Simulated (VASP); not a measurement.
The system is Ni.

```
Ni
1.0
     0.00000   -1.79350   -1.79350
    -3.58700   -1.79350   -1.79350
     0.00000    1.79350   -1.79350
Ni
2
Direct
  0.00000 0.00000 0.00000
  0.00000 0.50000 0.50000
```

Base run:

- Program: VASP 6.6.1
- Functional: LDA
- Potentials or basis: VASP PAW LDA potentials, release 64 (Ni)
- Cutoff: 600 eV
- k mesh: 11 × 7 × 9
- Occupations: fermi-dirac, width 0.05 eV
- Spin: collinear spin, ferromagnetic start
- Starting moments: [2.0, 2.0] μB

Its results: pressure -25.3 GPa.

The run is repeated on the same cell with these changes: spin from collinear spin, ferromagnetic start to no spin polarisation; further incar settings from ALGO = Normal; EDIFF = 1e-06; NBANDS = 21; ISYM = 0 to ALGO = Normal; EDIFF = 1e-06; NBANDS = 17; ISYM = 0. What comes out?

Pressure -26.0 GPa.

Caveats: the cell stands under tension.

Run times: of two timed runs behind this (LDA single point; inputs of 2 atoms), the shorter needed 2.5 min of wall time and the longer 5.9 min, on one MPI rank of virtual AMD Turin. Launch command: `mpirun -np 1 vasp_std > vasp.out`. The hosts were shared, so the times are rough.
